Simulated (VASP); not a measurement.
InAs:

```
CELL_PARAMETERS angstrom
0.00000 2.95639 2.95639
2.95639 0.00000 2.95639
2.95639 2.95639 0.00000
ATOMIC_POSITIONS crystal
In 0.00000 0.00000 0.00000
As 0.75000 0.75000 0.75000
```

Base run:

| Quantity | Value |
| --- | --- |
| Program | VASP 6.6.1 |
| Functional | PBEsol |
| Dispersion | D3(BJ) |
| Potentials or basis | VASP PAW PBE potentials, release 64 (In_d, As) |
| Cutoff | 520 eV |
| k mesh | 8 × 8 × 8 |
| Occupations | fermi-dirac, width 0.05 eV |
| Spin | no spin polarisation |

Its results: pressure 4.0 GPa.

Task: The run is repeated on the same cell with these changes: functional from PBEsol to PBE; dispersion from D3(BJ) to none. What comes out?

Result: Pressure 9.2 GPa.

Several settings changed at once, so the effect can't be laid on one alone.

Caveats: the PAW data sets were made with another functional, which shifts forces and pressure a little (some runs); pairwise dispersion overbinds metals, which lowers pressure and volume (some runs).

Wall times with 2 atoms in the input: PBEsol+D3(BJ) single point, 15 s on one MPI rank of Intel Xeon 6975P-C; PBE single point, 43 s on one MPI rank of AMD EPYC 7R13. Launch command: `mpirun -np 1 vasp_std > vasp.out`. This isn't a like-for-like benchmark. The hosts were shared with other jobs, which can slow a run.
